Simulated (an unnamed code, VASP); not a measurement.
AlGa3N4: VASP beside the unnamed code

```
Al Ga N
1.0
     4.47169    0.00000    0.00000
     0.00000    4.47169    0.00000
     0.00000    0.00000    4.47169
Al Ga N
1 3 4
Direct
  0.00000 0.00000 0.00000
  0.50000 0.50000 0.01398
  0.50000 0.00000 0.50000
  0.00000 0.50000 0.50000
  0.75571 0.75571 0.24429
  0.75571 0.24429 0.75571
  0.24429 0.75571 0.75571
  0.24429 0.24429 0.24429
```

Alike in both runs: task single point; functional r2SCAN; k mesh 6 × 6 × 6; occupations gaussian, width 0.05 eV; no spin polarisation.

```csv
,VASP,unnamed code
version,VASP 6.6.1,unnamed code
potentials or method,"VASP PAW PBE potentials, release 64 (Al, Ga_d, N)","scalar-relativistic, plane waves, PAW"
plane-wave cutoff (eV),520,500
valence electrons in the cell,62,62
```

```csv
,VASP,unnamed code,unnamed code less VASP
gap on the k mesh at the Fermi level (eV),2.75,2.75,-0.001
least direct gap on the mesh (eV),2.75,2.75,-0.001
pressure (GPa),-0.1,-0.7,-0.64
"traceless stress, the component that is largest in VASP (GPa)",0.91,0.86,-0.046
rms of the force components (eV/Å),0.272,0.269,-0.0037
```

VASP's potentials were made for PBE, not for r2SCAN. Atom by atom the forces differ by 0.034 eV/Å (rms over components).

Cost of the runs:

|  | VASP | unnamed code |
| --- | --- | --- |
| wall time | not given | 21 s |
| run on | 1 core | 2 threads |
| processor | Intel Xeon 6975P-C (Granite Rapids) | Arm Neoverse V2 |
| launch command | `mpirun -np 1 vasp_std > vasp.out` | `dft run input.yaml --threads 2 --pin off --max-ram 5120MiB --backend cpu --events-out ev --progress --plain --runs-dir out` |

Each time is that of a single run on a shared host, so it is rough. A time includes anything else that the run computed. The unnamed code was a development build. These times show the scale of the cost.
